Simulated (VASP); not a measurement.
# NbP (I4_1md) in VASP: a series of runs

The runs below take NbP through single point, with r2SCAN, PBE.

Everything below comes from runs of VASP 6.6.1. Logs are shortened: lines on timing, memory, paths and dates and some standing lists are left out, and cuts for length are marked.

## Step 1: The cell of the first run

It takes space group I4_1md (No. 109, tetragonal). Conventional cell: a = 3.404 Å, b = 3.404 Å, c = 11.689 Å, α = 90.00°, β = 90.00°, γ = 90.00°. Within 3.5 Å of Nb (site symmetry 2mm) lie 6 P at 2.59 Å and 8 Nb at 3.38 to 3.40 Å. Within 3.5 Å of P (site symmetry 2mm) lie 6 Nb at 2.59 Å and 8 P at 3.38 to 3.40 Å.

## Step 2: Single point, r2SCAN (16.93 Å³/atom)

The input, POSCAR:

```
NbP
1.0
   -1.7019211471      1.7019211471      5.8444442445
    1.7019211471     -1.7019211471      5.8444442445
    1.7019211471      1.7019211471     -5.8444442445
Nb P
2 2
Direct
    0.7498223615      0.7498223615      0.0000000000
    0.4998223615      0.9998223615      0.5000000000
    0.3328062135      0.3328062135      0.0000000000
    0.0828062135      0.5828062135      0.5000000000
```

The input, INCAR.step1:

```
PREC = Accurate
ENCUT = 520
ISMEAR = -1
SIGMA = 0.02
LREAL = False
LASPH = True
NELM = 60
NBANDS = 26
GGA = PE
ALGO = Normal
EDIFF = 1E-4
LWAVE = True
LCHARG = False
```

The input, INCAR.step2:

```
PREC = Accurate
ENCUT = 520
EDIFF = 1E-7
ISMEAR = -1
SIGMA = 0.02
LREAL = False
LASPH = True
NELM = 60
ALGO = Normal
ISIF = 2
LWAVE = False
LCHARG = False
METAGGA = R2SCAN
LMIXTAU = True
NBANDS = 26
ISTART = 1
```

The input, KPOINTS:

```
regular mesh
0
Gamma
  8 8 8
```

Potentials or basis: VASP PAW PBE potentials, release 64 (Nb_sv, P).

Run with:

```bash
$ cat potpaw_PBE.64/Nb_sv/POTCAR potpaw_PBE.64/P/POTCAR > POTCAR
$ cp INCAR.step1 INCAR
$ mpirun -np 1 vasp_std > vasp.out
$ cp INCAR.step2 INCAR
$ mpirun -np 1 vasp_std > vasp.out
```

OUTCAR:

```text
PREC = Accurate
   ENCUT = 520
   EDIFF = 1E-7
   ISMEAR = -1
   LREAL = False
   LASPH = True
   NELM = 60
   ISIF = 2
   METAGGA = R2SCAN
   ISTART = 1

 ion  position               nearest neighbor table
   1  0.750  0.750  0.000-   4 2.59   4 2.59   3 2.59   3 2.59   3 2.59   3 2.59
   2  0.500  1.000  0.500-   3 2.59   3 2.59   4 2.59   4 2.59   4 2.59   4 2.59
   3  0.333  0.333  0.000-   2 2.59   2 2.59   1 2.59   1 2.59   1 2.59   1 2.59
   4  0.083  0.583  0.500-   1 2.59   1 2.59   2 2.59   2 2.59   2 2.59   2 2.59

  LATTYP: Found a body centered tetragonal cell.
 ALAT       =     3.4038422942
 C/A-ratio  =     3.4340276308

  Lattice vectors:

 A1 = (  -1.7019211471,   1.7019211471,   5.8444442445)
 A2 = (   1.7019211471,  -1.7019211471,   5.8444442445)
 A3 = (   1.7019211471,   1.7019211471,  -5.8444442445)

Analysis of symmetry for initial positions (statically):
=====================================================================
 Subroutine PRICEL returns:
 Original cell was already a primitive cell.

 Routine SETGRP: Setting up the symmetry group for a
 body centered tetragonal supercell.

 Subroutine GETGRP returns: Found  8 space group operations
 (whereof  4 operations were pure point group operations)
 out of a pool of 16 trial point group operations.

The static configuration has the point symmetry C_2v.
 The point group associated with its full space group is C_4v.

Analysis of symmetry for dynamics (positions and initial velocities):
=====================================================================
 Subroutine PRICEL returns:
 Original cell was already a primitive cell.

 Routine SETGRP: Setting up the symmetry group for a
 body centered tetragonal supercell.

 Subroutine GETGRP returns: Found  8 space group operations
 (whereof  4 operations were pure point group operations)
 out of a pool of 16 trial point group operations.

The dynamic configuration has the point symmetry C_2v.
 The point group associated with its full space group is C_4v.

 Subroutine INISYM returns: Found  8 space group operations
 (whereof  4 operations are pure point group operations),
 and found     1 'primitive' translations

----------------------------------------------------------------------------------------

                                     Primitive cell

  volume of cell :      67.7146

  direct lattice vectors                    reciprocal lattice vectors
    -1.701921147  1.701921147  5.844444244     0.000000000  0.293785644  0.085551334
     1.701921147 -1.701921147  5.844444244     0.293785644  0.000000000  0.085551334
     1.701921147  1.701921147 -5.844444244     0.293785644  0.293785644  0.000000000

  length of vectors
     6.320648678  6.320648678  6.320648678     0.305988619  0.305988619  0.415475642

  position of ions in fractional coordinates (direct lattice)
     0.749822362  0.749822362  0.000000000
     0.499822362  0.999822362  0.500000000
     0.332806213  0.332806213  0.000000000
     0.082806213  0.582806213  0.500000000

  ion indices of the primitive-cell ions
   primitive index   ion index
                 1           1
                 2           2
                 3           3
                 4           4

----------------------------------------------------------------------------------------

 KPOINTS: regular mesh

Automatic generation of k-mesh.
 Grid dimensions read from file:
 generate k-points for:    8    8    8

 Generating k-lattice:

  Cartesian coordinates                     Fractional coordinates (reciprocal lattice)
     0.000000000  0.036723205  0.010693917     0.125000000 -0.000000000  0.000000000
     0.036723205  0.000000000  0.010693917    -0.000000000  0.125000000  0.000000000
     0.036723205  0.036723205  0.000000000     0.000000000  0.000000000  0.125000000

  Length of vectors
     0.038248577  0.038248577  0.051934455

  Shift w.r.t. Gamma in fractional coordinates (k-lattice)
     0.000000000  0.000000000  0.000000000

 Subroutine IBZKPT returns following result:
 ===========================================

 Found     59 irreducible k-points:

 Following reciprocal coordinates:
            Coordinates               Weight
  0.000000  0.000000  0.000000      1.000000
  0.125000 -0.000000  0.000000      8.000000
  0.250000 -0.000000  0.000000      8.000000
  0.375000 -0.000000  0.000000      8.000000
  0.500000 -0.000000  0.000000      4.000000
  0.125000  0.125000  0.000000      8.000000
[... 16 lines left out ...]
  0.250000  0.125000  0.125000     16.000000
  0.375000  0.125000  0.125000      8.000000
 [... further k-points ...]
   k-points           NKPTS =     59   k-points in BZ     NKDIM =     59   number of bands    NBANDS=     26
   number of dos      NEDOS =    301   number of ions     NIONS =      4
   total plane-waves  NPLWV = 110592
   dimension x,y,z NGX =    48 NGY =   48 NGZ =   48
   dimension x,y,z NGXF=    96 NGYF=   96 NGZF=   96
   ions per type =               2   2
   NGX,Y,Z   is equivalent  to a cutoff of  12.62, 12.62, 12.62 a.u.
   NGXF,Y,Z  is equivalent  to a cutoff of  25.25, 25.25, 25.25 a.u.
 SYSTEM =  unknown system
   PREC   = accura    normal or accurate (medium, high low for compatibility)
   ISTART =      1    job   : 0-new  1-cont  2-samecut
   ICHARG =      0    charge: 1-file 2-atom 10-const
   ISPIN  =      1    spin polarized calculation?
   LNONCOLLINEAR =      F non collinear calculations
   LSORBIT =      F    spin-orbit coupling
   LASPH  =      T    aspherical Exc in radial PAW
   ENCUT  =  520.0 eV  38.22 Ry    6.18 a.u.  11.75 11.75 11.75*2*pi/ulx,y,z
   NELM   =     60;   NELMIN=  2; NELMDL=  0     # of ELM steps
   EDIFF  = 0.1E-06   stopping-criterion for ELM
   LREAL  =      F    real-space projection
   EDIFFG = 0.1E-05   stopping-criterion for IOM
   NSW    =      0    number of steps for IOM
   IBRION =     -1    ionic relax: 0-MD 1-quasi-New 2-CG
   NFREE  =      0    steps in history (QN), initial steepest desc. (CG)
   ISIF   =      2    stress and relaxation
   ISYM   =      2    0-nonsym 1-usesym 2-fastsym
   POTIM  = 0.5000    time-step for ionic-motion
   TEBEG  =    0.0;   TEEND  =   0.0 temperature during run
   PSTRESS=    0.0 pullay stress
   NELECT =      36.0000    total number of electrons
   NUPDOWN=      -1.0000    fix difference up-down
   EMIN   =  10.00;   EMAX   =-10.00  energy-range for DOS
   EFERMI =   0.00;   METHOD = LEGACY
   ISMEAR =    -1;   SIGMA  =   0.02  broadening in eV -4-tet -1-fermi 0-gaus
   EFERMI_NEDOS =   21; number of points for ismear=-14 and -15
   IALGO  =     38    algorithm
   IMIX   =      4    mixing-type and parameters
     AMIX     =   0.40;   BMIX     =  1.00
     AMIX_MAG =   1.60;   BMIX_MAG =  1.00
  volume/ion in A,a.u.               =      16.93       114.24
  Fermi-wavevector in a.u.,A,eV,Ry     =   1.326218  2.506189 23.930670  1.758855
  Thomas-Fermi vector in A             =   2.455621
   LORBIT       =      0    0 simple, 1 ext, 2 COOP (PROOUT), +10 PAW based schemes
   METAGGA = R2SCAN    functional components
   LHFCALC =     F    Hartree Fock is set to
   AEXX    =    0.0000 exact exchange contribution
   IVDW    =     0    specifies the selected vdW correction
   LEPSILON=     F    determine dielectric tensor
   LRPA    =     F    only Hartree local field effects (RPA)
 non-spin polarized calculation
  energy-cutoff  :      520.00
  volume of cell :       67.71
 maximum number of plane-waves:      1838
   NGX = 23   NGY = 23   NGZ = 23

 number of electron      36.0000000 magnetization

 Free energy of the ion-electron system (eV)
  ---------------------------------------------------
  ext. energy  EPLUGINS =         0.00000000
  ---------------------------------------------------
  free energy    TOTEN  =       -71.91102707 eV

  energy without entropy =      -71.90976710  energy(sigma->0) =      -71.91039708

 E-fermi :   9.9607     XC(G=0): -12.5613

 val. band max:        9.9333113845   @ k =  -0.2500   0.2500   0.2500
 cond. band min:       9.9730010393   @ k =  -0.2500   0.5000   0.2500
 fundamental gap:      0.0396896548
 Fermi energy:         9.9607275867

 k-point     1 :       0.0000    0.0000    0.0000
  band No.  band energies     occupation
      1     -47.0413      2.00000
      2     -47.0095      2.00000
      3     -22.5359      2.00000
      4     -22.3746      2.00000
      5     -22.3746      2.00000
      6     -22.2408      2.00000
[... 18 lines left out ...]
     25      13.9533      0.00000
     26      13.9533      0.00000

 k-point     2 :       0.1250   -0.0000    0.0000
  band No.  band energies     occupation
      1     -47.0382      2.00000
      2     -47.0082      2.00000
      3     -22.5242      2.00000
      4     -22.4091      2.00000
      5     -22.3717      2.00000
      6     -22.2756      2.00000
[... 18 lines left out ...]
     25      14.1211      0.00000
     26      14.5939      0.00000

 k-point     3 :       0.2500   -0.0000    0.0000
  band No.  band energies     occupation
      1     -47.0304      2.00000
      2     -47.0054      2.00000
      3     -22.5222      2.00000
      4     -22.4644      2.00000
      5     -22.3646      2.00000
      6     -22.3515      2.00000
[... 18 lines left out ...]
     25      14.5476      0.00000
     26      15.6682      0.00000

 k-point     4 :       0.3750   -0.0000    0.0000
  band No.  band energies     occupation
      1     -47.0220      2.00000
      2     -47.0033      2.00000
      3     -22.5939      2.00000
      4     -22.4644      2.00000
      5     -22.3977      2.00000
      6     -22.3575      2.00000
[... 18 lines left out ...]
     25      14.3637      0.00000
     26      16.1059      0.00000

 k-point     5 :       0.5000   -0.0000    0.0000
  band No.  band energies     occupation
      1     -47.0181      2.00000
      2     -47.0027      2.00000
      3     -22.6278      2.00000
      4     -22.4830      2.00000
      5     -22.3890      2.00000
      6     -22.3546      2.00000
[... 18 lines left out ...]
     25      14.6980      0.00000
     26      15.9634      0.00000

 k-point     6 :       0.1250    0.1250    0.0000
  band No.  band energies     occupation
      1     -47.0345      2.00000
      2     -47.0075      2.00000
      3     -22.5078      2.00000
      4     -22.4116      2.00000
      5     -22.4012      2.00000
      6     -22.2757      2.00000
[... 427 lines left out ...]
 k-point    21 :       0.5000    0.5000    0.0000
  band No.  band energies     occupation
      1     -46.9960      2.00000
      2     -46.9960      2.00000
      3     -22.5861      2.00000
      4     -22.5861      2.00000
      5     -22.4362      2.00000
      6     -22.4362      2.00000
[... 18 lines left out ...]
     25      15.6959      0.00000
     26      15.6972      0.00000

 k-point    22 :       0.1250    0.1250    0.1250
  band No.  band energies     occupation
      1     -47.0208      2.00000
      2     -47.0003      2.00000
      3     -22.5045      2.00000
      4     -22.4910      2.00000
      5     -22.4269      2.00000
      6     -22.3473      2.00000
[... 18 lines left out ...]
     25      14.4435      0.00000
     26      15.4807      0.00000

 k-point    23 :       0.2500    0.1250    0.1250
  band No.  band energies     occupation
      1     -47.0125      2.00000
      2     -46.9982      2.00000
      3     -22.5740      2.00000
      4     -22.4854      2.00000
      5     -22.4313      2.00000
      6     -22.3790      2.00000
[... 18 lines left out ...]
     25      14.6797      0.00000
     26      15.7282      0.00000

 k-point    24 :       0.3750    0.1250    0.1250
  band No.  band energies     occupation
      1     -47.0087      2.00000
      2     -46.9977      2.00000
      3     -22.6069      2.00000
      4     -22.4836      2.00000
      5     -22.4512      2.00000
      6     -22.3683      2.00000
[... 18 lines left out ...]
     25      14.5722      0.00000
     26      15.8407      0.00000

 [... further k-points ...]

------------------------ aborting loop because EDIFF is reached ----------------------------------------

  FORCE on cell =-STRESS in cart. coord.  units (eV):
  Direction    XX          YY          ZZ          XY          YZ          ZX
  --------------------------------------------------------------------------------------
  -------------------------------------------------------------------------------------
  Total       -4.6260699     -4.6260699     -3.9643304      0.0000000      0.0000000      0.0000000
  in kB     -109.4562827   -109.4562827    -93.7990293      0.0000000      0.0000000      0.0000000
  external PRESSURE =    -104.2371983 kB  Pullay stress =       0.0000000 kB

 VOLUME and BASIS-vectors are now :
 -----------------------------------------------------------------------------
  energy-cutoff  :      520.00
  volume of cell :       67.71
      direct lattice vectors                 reciprocal lattice vectors
    -1.701921147  1.701921147  5.844444244     0.000000000  0.293785644  0.085551334
     1.701921147 -1.701921147  5.844444244     0.293785644  0.000000000  0.085551334
     1.701921147  1.701921147 -5.844444244     0.293785644  0.293785644  0.000000000

 POSITION                                       TOTAL-FORCE (eV/Angst)
 -----------------------------------------------------------------------------------
      0.00000      0.00000      8.76459         0.000000      0.000000     -0.009466
      1.70192      0.00000      5.84237        -0.000000     -0.000000     -0.009466
      0.00000      0.00000      3.89013        -0.000000      0.000000      0.009466
      1.70192      0.00000      0.96791         0.000000     -0.000000      0.009466
 -----------------------------------------------------------------------------------
    total drift:                                0.000000      0.000000      0.000103

  FREE ENERGIE OF THE ION-ELECTRON SYSTEM (eV)
  ---------------------------------------------------
  free  energy   TOTEN  =       -71.9110270674 eV

  energy  without entropy=      -71.9097670994  energy(sigma->0) =      -71.91039708
```

It took 21 min on 1 thread of Oxide Virtual Turin-like, shared host; peak memory 0.36 GiB.

What came out:

* Free energy: -71.9110 eV
* Pressure: -10.4 GPa
* Largest force: 0.009 eV/Å
* Band gap on the k mesh: zero (bands 18 and 19 overlap by 0.04 eV)

Forces on the atoms (eV/Å):
```
Nb   0.000  0.000 -0.009
Nb   0.000  0.000 -0.009
P    0.000  0.000  0.009
P    0.000  0.000  0.009
```

Caveat: the cell stands under tension; the PAW data sets were made with another functional, which shifts forces and pressure a little.

(Part 1 of 2 ends here.)

The gap in the log of VASP goes by the Fermi energy; the results here count the filled bands.